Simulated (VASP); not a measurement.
# SnO (R3m) in VASP: single point with PBE

Aim: the single point of SnO with PBE.

Program: VASP 6.6.1. These are calculated values, not measurements. Logs are shortened: lines on timing, memory, paths and dates and some standing lists are left out, and cuts for length are marked.

### 1 The cell of the first run

It takes space group R3m (No. 160, trigonal). The conventional cell has a = 3.830 Å, b = 3.830 Å, c = 9.150 Å, α = 90.00°, β = 90.00°, γ = 120.00°. Sn (site symmetry 3m) has 4 O at 2.32 to 2.34 Å within 3.1 Å. O (site symmetry 3m) has 4 Sn at 2.32 to 2.34 Å within 3.1 Å.

### 2 Single point, PBE (strain along [111] -2.5%)

The input, INCAR:

```
ALGO = Normal
EDIFF = 1E-6
ENCUT = 600
GGA = PE
GGA_COMPAT = False
ISIF = 2
ISMEAR = -1
LASPH = True
LCHARG = True
LELF = True
LREAL = False
LVHAR = True
LWAVE = False
NBANDS = 17
NELM = 120
PREC = Accurate
SIGMA = 0.02
```

The input, KPOINTS:

```
k-points
0
Gamma
  8 8 8
```

The input, POSCAR:

```
SnO
1.0
   -0.0445952690      2.6636194486      2.6636194486
    2.6636194486     -0.0445952690      2.6636194486
    2.6636194486      2.6636194486     -0.0445952690
Sn O
1 1
Direct
   -0.0030296748     -0.0030296748     -0.0030296748
    0.2530296748      0.2530296748      0.2530296748
```

Potentials or basis: VASP PAW PBE potentials, release 64 (Sn_d, O).

Run with:

```
$ cat potpaw_PBE.64/Sn_d/POTCAR potpaw_PBE.64/O/POTCAR > POTCAR
$ mpirun -np 1 vasp_std > vasp.out
```

OUTCAR:

```text
EDIFF = 1E-6
   ENCUT = 600
   GGA = PE
   ISIF = 2
   ISMEAR = -1
   LASPH = True
   LREAL = False
   NELM = 120
   PREC = Accurate

 ion  position               nearest neighbor table
   1  0.997  0.997  0.997-   2 2.32   2 2.32   2 2.32   2 2.34
   2  0.253  0.253  0.253-   1 2.32   1 2.32   1 2.32   1 2.34

  LATTYP: Found a trigonal (rhomboedric) cell.
 ALAT       =     3.7671907135
 COS(alpha) =     0.4831899219

  Lattice vectors:

 A1 = (  -0.0445952690,   2.6636194486,   2.6636194486)
 A2 = (   2.6636194486,  -0.0445952690,   2.6636194486)
 A3 = (   2.6636194486,   2.6636194486,  -0.0445952690)

Analysis of symmetry for initial positions (statically):
=====================================================================
 Subroutine PRICEL returns:
 Original cell was already a primitive cell.

 Routine SETGRP: Setting up the symmetry group for a
 trigonal (rhombohedral) supercell.

 Subroutine GETGRP returns: Found  6 space group operations
 (whereof  6 operations were pure point group operations)
 out of a pool of 12 trial point group operations.

The static configuration has the point symmetry C_3v.

Analysis of symmetry for dynamics (positions and initial velocities):
=====================================================================
 Subroutine PRICEL returns:
 Original cell was already a primitive cell.

 Routine SETGRP: Setting up the symmetry group for a
 trigonal (rhombohedral) supercell.

 Subroutine GETGRP returns: Found  6 space group operations
 (whereof  6 operations were pure point group operations)
 out of a pool of 12 trial point group operations.

The dynamic configuration has the point symmetry C_3v.

 Subroutine INISYM returns: Found  6 space group operations
 (whereof  6 operations are pure point group operations),
 and found     1 'primitive' translations

----------------------------------------------------------------------------------------

                                     Primitive cell

  volume of cell :      38.7452

  direct lattice vectors                    reciprocal lattice vectors
    -0.044595269  2.663619449  2.663619449    -0.183064907  0.186182034  0.186182034
     2.663619449 -0.044595269  2.663619449     0.186182034 -0.183064907  0.186182034
     2.663619449  2.663619449 -0.044595269     0.186182034  0.186182034 -0.183064907

  length of vectors
     3.767190714  3.767190714  3.767190714     0.320687168  0.320687168  0.320687168

  position of ions in fractional coordinates (direct lattice)
     0.996970325  0.996970325  0.996970325
     0.253029675  0.253029675  0.253029675

  ion indices of the primitive-cell ions
   primitive index   ion index
                 1           1
                 2           2

----------------------------------------------------------------------------------------

 KPOINTS: k-points

Automatic generation of k-mesh.
 Grid dimensions read from file:
 generate k-points for:    8    8    8

 Generating k-lattice:

  Cartesian coordinates                     Fractional coordinates (reciprocal lattice)
    -0.022883113  0.023272754  0.023272754     0.125000000  0.000000000 -0.000000000
     0.023272754 -0.022883113  0.023272754     0.000000000  0.125000000 -0.000000000
     0.023272754  0.023272754 -0.022883113     0.000000000  0.000000000  0.125000000

  Length of vectors
     0.040085896  0.040085896  0.040085896

  Shift w.r.t. Gamma in fractional coordinates (k-lattice)
     0.000000000  0.000000000  0.000000000

 Subroutine IBZKPT returns following result:
 ===========================================

 Found     65 irreducible k-points:

 Following reciprocal coordinates:
            Coordinates               Weight
  0.000000  0.000000  0.000000      1.000000
  0.125000  0.000000  0.000000      6.000000
  0.250000  0.000000  0.000000      6.000000
  0.375000  0.000000 -0.000000      6.000000
  0.500000  0.000000  0.000000      3.000000
  0.125000  0.125000  0.000000      6.000000
[... 16 lines left out ...]
  0.250000  0.125000  0.125000      6.000000
  0.375000  0.125000  0.125000      6.000000
 [... further k-points ...]
   k-points           NKPTS =     65   k-points in BZ     NKDIM =     65   number of bands    NBANDS=     17
   number of dos      NEDOS =    301   number of ions     NIONS =      2
   total plane-waves  NPLWV =  27000
   dimension x,y,z NGX =    30 NGY =   30 NGZ =   30
   dimension x,y,z NGXF=    60 NGYF=   60 NGZF=   60
   ions per type =               1   1
   NGX,Y,Z   is equivalent  to a cutoff of  13.24, 13.24, 13.24 a.u.
   NGXF,Y,Z  is equivalent  to a cutoff of  26.48, 26.48, 26.48 a.u.
 SYSTEM =  unknown system
   PREC   = accura    normal or accurate (medium, high low for compatibility)
   ISTART =      0    job   : 0-new  1-cont  2-samecut
   ICHARG =      2    charge: 1-file 2-atom 10-const
   ISPIN  =      1    spin polarized calculation?
   LNONCOLLINEAR =      F non collinear calculations
   LSORBIT =      F    spin-orbit coupling
   LASPH  =      T    aspherical Exc in radial PAW
   ENCUT  =  600.0 eV  44.10 Ry    6.64 a.u.   7.52  7.52  7.52*2*pi/ulx,y,z
   NELM   =    120;   NELMIN=  2; NELMDL= -5     # of ELM steps
   EDIFF  = 0.1E-05   stopping-criterion for ELM
   LREAL  =      F    real-space projection
   EDIFFG = 0.1E-04   stopping-criterion for IOM
   NSW    =      0    number of steps for IOM
   IBRION =     -1    ionic relax: 0-MD 1-quasi-New 2-CG
   NFREE  =      0    steps in history (QN), initial steepest desc. (CG)
   ISIF   =      2    stress and relaxation
   ISYM   =      2    0-nonsym 1-usesym 2-fastsym
   POTIM  = 0.5000    time-step for ionic-motion
   TEBEG  =    0.0;   TEEND  =   0.0 temperature during run
   PSTRESS=    0.0 pullay stress
   NELECT =      20.0000    total number of electrons
   NUPDOWN=      -1.0000    fix difference up-down
   EMIN   =  10.00;   EMAX   =-10.00  energy-range for DOS
   EFERMI =   0.00;   METHOD = LEGACY
   ISMEAR =    -1;   SIGMA  =   0.02  broadening in eV -4-tet -1-fermi 0-gaus
   EFERMI_NEDOS =   21; number of points for ismear=-14 and -15
   IALGO  =     38    algorithm
   IMIX   =      4    mixing-type and parameters
     AMIX     =   0.40;   BMIX     =  1.00
     AMIX_MAG =   1.60;   BMIX_MAG =  1.00
  volume/ion in A,a.u.               =      19.37       130.73
  Fermi-wavevector in a.u.,A,eV,Ry     =   1.313245  2.481673 23.464767  1.724612
  Thomas-Fermi vector in A             =   2.443581
   LORBIT       =      0    0 simple, 1 ext, 2 COOP (PROOUT), +10 PAW based schemes
   GGA     = PE    functional components
   LHFCALC =     F    Hartree Fock is set to
   AEXX    =    0.0000 exact exchange contribution
   IVDW    =     0    specifies the selected vdW correction
   LEPSILON=     F    determine dielectric tensor
   LRPA    =     F    only Hartree local field effects (RPA)
 non-spin polarized calculation
  energy-cutoff  :      600.00
  volume of cell :       38.75
 maximum number of plane-waves:      1314
   NGX = 15   NGY = 15   NGZ = 15

 number of electron      19.9999996 magnetization

 Free energy of the ion-electron system (eV)
  ---------------------------------------------------
  ext. energy  EPLUGINS =         0.00000000
  ---------------------------------------------------
  free energy    TOTEN  =       -10.43415789 eV

  energy without entropy =      -10.43374379  energy(sigma->0) =      -10.43395084

 E-fermi :   6.4880     XC(G=0):  -9.7869

 val. band max:        6.3555807959   @ k =   0.5000   0.5000   0.0000
 cond. band min:       6.4907771916   @ k =  -0.2500   0.5000   0.2500
 fundamental gap:      0.1351963957
 Fermi energy:         6.4879861813

 k-point     1 :       0.0000    0.0000    0.0000
  band No.  band energies     occupation
      1     -15.3822      2.00000
      2     -15.3822      2.00000
      3     -15.3775      2.00000
      4     -15.3282      2.00000
      5     -15.3282      2.00000
      6     -12.7547      2.00000
[... 9 lines left out ...]
     16      17.8725      0.00000
     17      18.1029      0.00000

 k-point     2 :       0.1250    0.0000    0.0000
  band No.  band energies     occupation
      1     -15.4043      2.00000
      2     -15.3779      2.00000
      3     -15.3726      2.00000
      4     -15.3280      2.00000
      5     -15.3277      2.00000
      6     -12.6630      2.00000
[... 9 lines left out ...]
     16      17.4612      0.00000
     17      17.5867      0.00000

 k-point     3 :       0.2500    0.0000    0.0000
  band No.  band energies     occupation
      1     -15.4557      2.00000
      2     -15.3711      2.00000
      3     -15.3645      2.00000
      4     -15.3229      2.00000
      5     -15.3227      2.00000
      6     -12.4344      2.00000
[... 9 lines left out ...]
     16      17.2462      0.00000
     17      19.1947      0.00000

 k-point     4 :       0.3750    0.0000   -0.0000
  band No.  band energies     occupation
      1     -15.5043      2.00000
      2     -15.3694      2.00000
      3     -15.3626      2.00000
      4     -15.3125      2.00000
      5     -15.3114      2.00000
      6     -12.1931      2.00000
[... 9 lines left out ...]
     16      17.5866      0.00000
     17      19.4676      0.00000

 k-point     5 :       0.5000    0.0000    0.0000
  band No.  band energies     occupation
      1     -15.5237      2.00000
      2     -15.3699      2.00000
      3     -15.3631      2.00000
      4     -15.3071      2.00000
      5     -15.3053      2.00000
      6     -12.0886      2.00000
[... 9 lines left out ...]
     16      17.8806      0.00000
     17      19.1347      0.00000

 k-point     6 :       0.1250    0.1250    0.0000
  band No.  band energies     occupation
      1     -15.4171      2.00000
      2     -15.3714      2.00000
      3     -15.3687      2.00000
      4     -15.3325      2.00000
      5     -15.3247      2.00000
      6     -12.6316      2.00000
[... 9 lines left out ...]
     16      18.6400      0.00000
     17      18.8086      0.00000

 k-point     7 :       0.2500    0.1250    0.0000
  band No.  band energies     occupation
      1     -15.4595      2.00000
      2     -15.3643      2.00000
      3     -15.3581      2.00000
      4     -15.3338      2.00000
      5     -15.3195      2.00000
      6     -12.4491      2.00000
[... 9 lines left out ...]
     16      18.5808      0.00000
     17      19.3634      0.00000

 k-point     8 :       0.3750    0.1250   -0.0000
  band No.  band energies     occupation
      1     -15.5039      2.00000
      2     -15.3642      2.00000
      3     -15.3546      2.00000
      4     -15.3257      2.00000
      5     -15.3099      2.00000
      6     -12.2115      2.00000
[... 9 lines left out ...]
     16      18.4160      0.00000
     17      19.9480      0.00000
[... 203 lines left out ...]
      1     -15.5815      2.00000
      2     -15.3574      2.00000
      3     -15.3171      2.00000
      4     -15.3153      2.00000
      5     -15.3049      2.00000
      6     -11.9212      2.00000
[... 9 lines left out ...]
     16      21.1890      0.00000
     17      22.1109      0.00000

 k-point    20 :      -0.3750    0.3750    0.0000
  band No.  band energies     occupation
      1     -15.5680      2.00000
      2     -15.3546      2.00000
      3     -15.3269      2.00000
      4     -15.3193      2.00000
      5     -15.3118      2.00000
      6     -11.8992      2.00000
[... 9 lines left out ...]
     16      19.7077      0.00000
     17      21.3718      0.00000

 k-point    21 :       0.5000    0.5000    0.0000
  band No.  band energies     occupation
      1     -15.5963      2.00000
      2     -15.3612      2.00000
      3     -15.3077      2.00000
      4     -15.3074      2.00000
      5     -15.3038      2.00000
      6     -11.8924      2.00000
[... 9 lines left out ...]
     16      22.2758      0.00000
     17      22.8796      0.00000

 k-point    22 :       0.1250    0.1250    0.1250
  band No.  band energies     occupation
      1     -15.4027      2.00000
      2     -15.3760      2.00000
      3     -15.3760      2.00000
      4     -15.3286      2.00000
      5     -15.3286      2.00000
      6     -12.6577      2.00000
[... 9 lines left out ...]
     16      17.2990      0.00000
     17      17.6813      0.00000

 k-point    23 :       0.2500    0.1250    0.1250
  band No.  band energies     occupation
      1     -15.4381      2.00000
      2     -15.3707      2.00000
      3     -15.3647      2.00000
      4     -15.3316      2.00000
      5     -15.3238      2.00000
      6     -12.5185      2.00000
[... 9 lines left out ...]
     16      17.2089      0.00000
     17      19.5631      0.00000

 k-point    24 :       0.3750    0.1250    0.1250
  band No.  band energies     occupation
      1     -15.4862      2.00000
      2     -15.3631      2.00000
      3     -15.3603      2.00000
      4     -15.3275      2.00000
      5     -15.3158      2.00000
      6     -12.2853      2.00000
[... 9 lines left out ...]
     16      17.7077      0.00000
     17      20.0968      0.00000

 [... further k-points ...]

------------------------ aborting loop because EDIFF is reached ----------------------------------------

  FORCE on cell =-STRESS in cart. coord.  units (eV):
  Direction    XX          YY          ZZ          XY          YZ          ZX
  --------------------------------------------------------------------------------------
  -------------------------------------------------------------------------------------
  Total        0.9168507      0.9168507      0.9168507     -0.2412933     -0.2412933     -0.2412933
  in kB       37.9133099     37.9133099     37.9133099     -9.9778833     -9.9778833     -9.9778833
  external PRESSURE =      37.9133099 kB  Pullay stress =       0.0000000 kB

 VOLUME and BASIS-vectors are now :
 -----------------------------------------------------------------------------
  energy-cutoff  :      600.00
  volume of cell :       38.75
      direct lattice vectors                 reciprocal lattice vectors
    -0.044595269  2.663619449  2.663619449    -0.183064907  0.186182034  0.186182034
     2.663619449 -0.044595269  2.663619449     0.186182034 -0.183064907  0.186182034
     2.663619449  2.663619449 -0.044595269     0.186182034  0.186182034 -0.183064907

 POSITION                                       TOTAL-FORCE (eV/Angst)
 -----------------------------------------------------------------------------------
      5.26664      5.26664      5.26664        -0.005481     -0.005481     -0.005481
      1.33667      1.33667      1.33667         0.005481      0.005481      0.005481
 -----------------------------------------------------------------------------------
    total drift:                                0.000195      0.000195      0.000195

  FREE ENERGIE OF THE ION-ELECTRON SYSTEM (eV)
  ---------------------------------------------------
  free  energy   TOTEN  =       -10.4341578851 eV

  energy  without entropy=      -10.4337437936  energy(sigma->0) =      -10.43395084
```

It took 43 s on 1 thread of Intel Xeon (Emerald Rapids), shared host; peak memory 0.2 GiB.

What came out:

| Quantity | Value |
| --- | --- |
| Free energy | -10.4342 eV |
| Pressure | 3.8 GPa |
| Largest force | 0.009 eV/Å |
| Band gap on the k mesh | zero (bands 10 and 11 overlap by 0.14 eV) |

Forces in eV/Å, atoms in the order of the input:
```
Sn  -0.005 -0.005 -0.005
O    0.005  0.005  0.005
```

Caveat: the cell differs from its parent crystal (strain along [111] -2.5%); the cell stands under pressure; the structure was generated, so it needn't be the stable form of SnO; semilocal functionals underestimate gaps, and a narrow one can read as zero; spin-orbit coupling is left out, which moves the levels of the heavy elements.

The gap in the log of VASP goes by the Fermi energy; the results here count the filled bands.